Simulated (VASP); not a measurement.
# Na2MgScC6N6 (Fm-3m) in VASP: single point with PBE

Aim: the single point of Na2MgScC6N6 with PBE.

Program: VASP 6.6.1. These are calculated values, not measurements. Logs are shortened: lines on timing, memory, paths and dates and some standing lists are left out, and cuts for length are marked.

## 1. The cell of the first run

It takes space group Fm-3m (No. 225, cubic). Conventional cell: a = 11.226 Å, b = 11.226 Å, c = 11.226 Å, α = 90.00°, β = 90.00°, γ = 90.00°. Within 5.3 Å of Na (site symmetry -43m) lie 12 C at 4.00 Å and 12 N at 4.03 Å and 4 Mg at 4.86 Å and 4 Sc at 4.86 Å. Mg (site symmetry m-3m) has 6 N at 2.14 Å within 2.8 Å. Within 3.0 Å of Sc (site symmetry m-3m) lie 6 C at 2.30 Å. Within 1.6 Å of C (site symmetry 4mm) lie 1 N at 1.17 Å. Within 1.6 Å of N (site symmetry 4mm) lie 1 C at 1.17 Å.

## 2. Single point, PBE

The input, INCAR:

```
  ALGO = Normal
  EDIFF = 1E-6
  ENCUT = 1130
  GGA = PE
  GGA_COMPAT = False
  ISIF = 2
  ISMEAR = 0
  LASPH = True
  LCHARG = False
  LREAL = Auto
  LWAVE = False
  NBANDS = 60
  NELM = 120
  PREC = Accurate
  SIGMA = 0.1
```

The input, KPOINTS:

```
k-points
0
Gamma
  4 4 4
```

The input, POSCAR:

```
Na2MgScC6N6
1.0
    0.0000000000      5.6131118680      5.6131118680
    5.6131118680      0.0000000000      5.6131118680
    5.6131118680      5.6131118680      0.0000000000
Na Mg Sc C N
2 1 1 6 6
Direct
    0.2500000000      0.2500000000      0.2500000000
    0.7500000000      0.7500000000      0.7500000000
    0.5000000000      0.5000000000      0.5000000000
    0.0000000000      0.0000000000      0.0000000000
    0.7947730430      0.2052269570      0.2052269570
    0.2052269570      0.7947730430      0.2052269570
    0.2052269570      0.2052269570      0.7947730430
    0.2052269570      0.7947730430      0.7947730430
    0.7947730430      0.2052269570      0.7947730430
    0.7947730430      0.7947730430      0.2052269570
    0.6902148240      0.3097851760      0.3097851760
    0.3097851760      0.6902148240      0.3097851760
    0.3097851760      0.3097851760      0.6902148240
    0.3097851760      0.6902148240      0.6902148240
    0.6902148240      0.3097851760      0.6902148240
    0.6902148240      0.6902148240      0.3097851760
```

Potentials or basis: VASP PAW PBE potentials, release 64 (Na_sv, Mg_sv, Sc_sv, C, N).

Launch:

```
$ cat potpaw_PBE.64/Na_sv/POTCAR potpaw_PBE.64/Mg_sv/POTCAR potpaw_PBE.64/Sc_sv/POTCAR potpaw_PBE.64/C/POTCAR potpaw_PBE.64/N/POTCAR > POTCAR
$ mpirun -np 1 vasp_std > vasp.out
```

OUTCAR:

```text
EDIFF = 1E-6
   ENCUT = 1130
   GGA = PE
   ISIF = 2
   ISMEAR = 0
   LASPH = True
   LREAL = Auto
   NELM = 120
   PREC = Accurate

 ion  position               nearest neighbor table
   1  0.250  0.250  0.250-
   2  0.750  0.750  0.750-
   3  0.500  0.500  0.500-
   4  0.000  0.000  0.000-   5 2.30   6 2.30   7 2.30   8 2.30   9 2.30  10 2.30
   5  0.795  0.205  0.205-  11 1.17   4 2.30
   6  0.205  0.795  0.205-  12 1.17   4 2.30
   7  0.205  0.205  0.795-  13 1.17   4 2.30
   8  0.205  0.795  0.795-  14 1.17   4 2.30
   9  0.795  0.205  0.795-  15 1.17   4 2.30
  10  0.795  0.795  0.205-  16 1.17   4 2.30
  11  0.690  0.310  0.310-   5 1.17
  12  0.310  0.690  0.310-   6 1.17
  13  0.310  0.310  0.690-   7 1.17
  14  0.310  0.690  0.690-   8 1.17
  15  0.690  0.310  0.690-   9 1.17
  16  0.690  0.690  0.310-  10 1.17

  LATTYP: Found a face centered cubic cell.
 ALAT       =    11.2262237360

  Lattice vectors:

 A1 = (   0.0000000000,   5.6131118680,   5.6131118680)
 A2 = (   5.6131118680,   0.0000000000,   5.6131118680)
 A3 = (   5.6131118680,   5.6131118680,   0.0000000000)

Analysis of symmetry for initial positions (statically):
=====================================================================
 Subroutine PRICEL returns:
 Original cell was already a primitive cell.

 Routine SETGRP: Setting up the symmetry group for a
 face centered cubic supercell.

 Subroutine GETGRP returns: Found 48 space group operations
 (whereof 48 operations were pure point group operations)
 out of a pool of 48 trial point group operations.

The static configuration has the point symmetry O_h .

Analysis of symmetry for dynamics (positions and initial velocities):
=====================================================================
 Subroutine PRICEL returns:
 Original cell was already a primitive cell.

 Routine SETGRP: Setting up the symmetry group for a
 face centered cubic supercell.

 Subroutine GETGRP returns: Found 48 space group operations
 (whereof 48 operations were pure point group operations)
 out of a pool of 48 trial point group operations.

The dynamic configuration has the point symmetry O_h .

 Subroutine INISYM returns: Found 48 space group operations
 (whereof 48 operations are pure point group operations),
 and found     1 'primitive' translations

----------------------------------------------------------------------------------------

                                     Primitive cell

  volume of cell :     353.7049

  direct lattice vectors                    reciprocal lattice vectors
     0.000000000  5.613111868  5.613111868    -0.089077149  0.089077149  0.089077149
     5.613111868  0.000000000  5.613111868     0.089077149 -0.089077149  0.089077149
     5.613111868  5.613111868  0.000000000     0.089077149  0.089077149 -0.089077149

  length of vectors
     7.938138931  7.938138931  7.938138931     0.154286147  0.154286147  0.154286147

  position of ions in fractional coordinates (direct lattice)
     0.250000000  0.250000000  0.250000000
     0.750000000  0.750000000  0.750000000
     0.500000000  0.500000000  0.500000000
     0.000000000  0.000000000  0.000000000
     0.794773043  0.205226957  0.205226957
     0.205226957  0.794773043  0.205226957
[... 8 lines left out ...]
     0.690214824  0.309785176  0.690214824
     0.690214824  0.690214824  0.309785176

  ion indices of the primitive-cell ions
   primitive index   ion index
                 1           1
                 2           2
                 3           3
                 4           4
                 5           5
                 6           6
[... 8 lines left out ...]
                15          15
                16          16

----------------------------------------------------------------------------------------

 KPOINTS: k-points

Automatic generation of k-mesh.
 Grid dimensions read from file:
 generate k-points for:    4    4    4

 Generating k-lattice:

  Cartesian coordinates                     Fractional coordinates (reciprocal lattice)
    -0.022269287  0.022269287  0.022269287     0.250000000  0.000000000  0.000000000
     0.022269287 -0.022269287  0.022269287     0.000000000  0.250000000  0.000000000
     0.022269287  0.022269287 -0.022269287     0.000000000  0.000000000  0.250000000

  Length of vectors
     0.038571537  0.038571537  0.038571537

  Shift w.r.t. Gamma in fractional coordinates (k-lattice)
     0.000000000  0.000000000  0.000000000

 Subroutine IBZKPT returns following result:
 ===========================================

 Found      8 irreducible k-points:

 Following reciprocal coordinates:
            Coordinates               Weight
  0.000000  0.000000  0.000000      1.000000
  0.250000  0.000000  0.000000      8.000000
  0.500000  0.000000  0.000000      4.000000
  0.250000  0.250000  0.000000      6.000000
  0.500000  0.250000  0.000000     24.000000
 -0.250000  0.250000  0.000000     12.000000
  0.500000  0.500000  0.000000      3.000000
 -0.250000  0.500000  0.250000      6.000000
   k-points           NKPTS =      8   k-points in BZ     NKDIM =      8   number of bands    NBANDS=     60
   number of dos      NEDOS =    301   number of ions     NIONS =     16
   total plane-waves  NPLWV = 729000
   dimension x,y,z NGX =    90 NGY =   90 NGZ =   90
   dimension x,y,z NGXF=   180 NGYF=  180 NGZF=  180
   ions per type =               2   1   1   6   6
   NGX,Y,Z   is equivalent  to a cutoff of  18.85, 18.85, 18.85 a.u.
   NGXF,Y,Z  is equivalent  to a cutoff of  37.70, 37.70, 37.70 a.u.
 SYSTEM =  unknown system
   PREC   = accura    normal or accurate (medium, high low for compatibility)
   ISTART =      0    job   : 0-new  1-cont  2-samecut
   ICHARG =      2    charge: 1-file 2-atom 10-const
   ISPIN  =      1    spin polarized calculation?
   LNONCOLLINEAR =      F non collinear calculations
   LSORBIT =      F    spin-orbit coupling
   LASPH  =      T    aspherical Exc in radial PAW
   ENCUT  = 1130.0 eV  83.05 Ry    9.11 a.u.  21.76 21.76 21.76*2*pi/ulx,y,z
   NELM   =    120;   NELMIN=  2; NELMDL= -5     # of ELM steps
   EDIFF  = 0.1E-05   stopping-criterion for ELM
   LREAL  =      T    real-space projection
   EDIFFG = 0.1E-04   stopping-criterion for IOM
   NSW    =      0    number of steps for IOM
   IBRION =     -1    ionic relax: 0-MD 1-quasi-New 2-CG
   NFREE  =      0    steps in history (QN), initial steepest desc. (CG)
   ISIF   =      2    stress and relaxation
   ISYM   =      2    0-nonsym 1-usesym 2-fastsym
   POTIM  = 0.5000    time-step for ionic-motion
   TEBEG  =    0.0;   TEEND  =   0.0 temperature during run
   PSTRESS=    0.0 pullay stress
   NELECT =      93.0000    total number of electrons
   NUPDOWN=      -1.0000    fix difference up-down
   EMIN   =  10.00;   EMAX   =-10.00  energy-range for DOS
   EFERMI =   0.00;   METHOD = LEGACY
   ISMEAR =     0;   SIGMA  =   0.10  broadening in eV -4-tet -1-fermi 0-gaus
   EFERMI_NEDOS =   21; number of points for ismear=-14 and -15
   IALGO  =     38    algorithm
   IMIX   =      4    mixing-type and parameters
     AMIX     =   0.40;   BMIX     =  1.00
     AMIX_MAG =   1.60;   BMIX_MAG =  1.00
  volume/ion in A,a.u.               =      22.11       149.18
  Fermi-wavevector in a.u.,A,eV,Ry     =   1.048791  1.981927 14.965888  1.099962
  Thomas-Fermi vector in A             =   2.183727
   LORBIT       =      0    0 simple, 1 ext, 2 COOP (PROOUT), +10 PAW based schemes
   GGA     = PE    functional components
   LHFCALC =     F    Hartree Fock is set to
   AEXX    =    0.0000 exact exchange contribution
   IVDW    =     0    specifies the selected vdW correction
   LEPSILON=     F    determine dielectric tensor
   LRPA    =     F    only Hartree local field effects (RPA)
 non-spin polarized calculation
 Gauss-broadening in eV      SIGMA  =   0.10
  energy-cutoff  :     1130.00
  volume of cell :      353.70
 maximum number of plane-waves:     30594
 NGX is ok and might be reduce to    90

 number of electron      92.9999999 magnetization

 Free energy of the ion-electron system (eV)
  ---------------------------------------------------
  ext. energy  EPLUGINS =         0.00000000
  ---------------------------------------------------
  free energy    TOTEN  =      -116.82934559 eV

  energy without entropy =     -116.77850212  energy(sigma->0) =     -116.80392385

 E-fermi :   1.4305     XC(G=0):  -6.7469

 val. band max:        1.4238774516   @ k =   0.2500   0.0000   0.0000
 cond. band min:       1.4380767683   @ k =   0.5000   0.2500   0.0000
 fundamental gap:      0.0141993167
 Fermi energy:         1.4305000772

 k-point     1 :       0.0000    0.0000    0.0000
  band No.  band energies     occupation
      1     -73.9719      2.00000
      2     -54.3068      2.00000
      3     -54.3068      2.00000
      4     -48.5431      2.00000
      5     -40.7290      2.00000
      6     -40.7290      2.00000
[... 50 lines left out ...]
     57       4.5760      0.00000
     58       4.8102      0.00000

 k-point     2 :       0.2500    0.0000    0.0000
  band No.  band energies     occupation
      1     -73.9719      2.00000
      2     -54.3068      2.00000
      3     -54.3068      2.00000
      4     -48.5431      2.00000
      5     -40.7290      2.00000
      6     -40.7290      2.00000
[... 50 lines left out ...]
     57       4.7186      0.00000
     58       4.9324      0.00000

 k-point     3 :       0.5000    0.0000    0.0000
  band No.  band energies     occupation
      1     -73.9719      2.00000
      2     -54.3068      2.00000
      3     -54.3068      2.00000
      4     -48.5431      2.00000
      5     -40.7290      2.00000
      6     -40.7290      2.00000
[... 239 lines left out ...]
      2     -54.3068      2.00000
      3     -54.3068      2.00000
      4     -48.5431      2.00000
      5     -40.7290      2.00000
      6     -40.7290      2.00000
[... 50 lines left out ...]
     57       4.2081      0.00000
     58       4.4614      0.00000

 k-point     8 :      -0.2500    0.5000    0.2500
  band No.  band energies     occupation
      1     -73.9719      2.00000
      2     -54.3068      2.00000
      3     -54.3068      2.00000
      4     -48.5431      2.00000
      5     -40.7290      2.00000
      6     -40.7290      2.00000
[... 50 lines left out ...]
     57       4.2037      0.00000
     58       4.2739      0.00000
 [bands above 58 left out]

------------------------ aborting loop because EDIFF is reached ----------------------------------------

  FORCE on cell =-STRESS in cart. coord.  units (eV):
  Direction    XX          YY          ZZ          XY          YZ          ZX
  --------------------------------------------------------------------------------------
  -------------------------------------------------------------------------------------
  Total        1.0925635      1.0925635      1.0925635      0.0000000     -0.0000000      0.0000000
  in kB        4.9489856      4.9489856      4.9489856      0.0000000     -0.0000000      0.0000000
  external PRESSURE =       4.9489856 kB  Pullay stress =       0.0000000 kB

 VOLUME and BASIS-vectors are now :
 -----------------------------------------------------------------------------
  energy-cutoff  :     1130.00
  volume of cell :      353.70
      direct lattice vectors                 reciprocal lattice vectors
     0.000000000  5.613111868  5.613111868    -0.089077149  0.089077149  0.089077149
     5.613111868  0.000000000  5.613111868     0.089077149 -0.089077149  0.089077149
     5.613111868  5.613111868  0.000000000     0.089077149  0.089077149 -0.089077149

 POSITION                                       TOTAL-FORCE (eV/Angst)
 -----------------------------------------------------------------------------------
      2.80656      2.80656      2.80656         0.000000      0.000000      0.000000
      8.41967      8.41967      8.41967        -0.000000      0.000000     -0.000000
      5.61311      5.61311      5.61311        -0.000000      0.000000     -0.000000
      0.00000      0.00000      0.00000         0.000000      0.000000      0.000000
      2.30392      5.61311      5.61311        -0.322799      0.000000      0.000000
      5.61311      2.30392      5.61311         0.000000     -0.322799      0.000000
[... 8 lines left out ...]
      5.61311      7.74851      5.61311         0.000000     -0.347505      0.000000
      5.61311      5.61311      7.74851         0.000000      0.000000     -0.347505
 -----------------------------------------------------------------------------------
    total drift:                               -0.000000     -0.000000     -0.000000

  FREE ENERGIE OF THE ION-ELECTRON SYSTEM (eV)
  ---------------------------------------------------
  free  energy   TOTEN  =      -116.8293455870 eV

  energy  without entropy=     -116.7785021219  energy(sigma->0) =     -116.80392385
```

It took 27 min on 1 thread of Intel Xeon Platinum 8488C (Sapphire Rapids), shared host; peak memory 1.5 GiB.

What came out:

```yaml
Free_energy: -116.8293 eV
Pressure: 0.5 GPa
Largest_force: 0.348 eV/Å
Band_gap_on_the_k_mesh: zero (an odd number of electrons rules out a gap without spin polarisation)
```

Forces in eV/Å, atoms in the order of the input:
```
Na   0.000  0.000  0.000
Na   0.000  0.000  0.000
Mg   0.000  0.000  0.000
Sc   0.000  0.000  0.000
C   -0.323  0.000  0.000
C    0.000 -0.323  0.000
C    0.000  0.000 -0.323
C    0.323  0.000  0.000
C    0.000  0.323  0.000
C    0.000  0.000  0.323
N    0.348  0.000  0.000
N    0.000  0.348  0.000
N    0.000  0.000  0.348
N   -0.348  0.000  0.000
N    0.000 -0.348  0.000
N    0.000  0.000 -0.348
```

Caveat: an odd number of electrons without spin polarisation forces a metal; a magnetic or distorted state may lie lower.
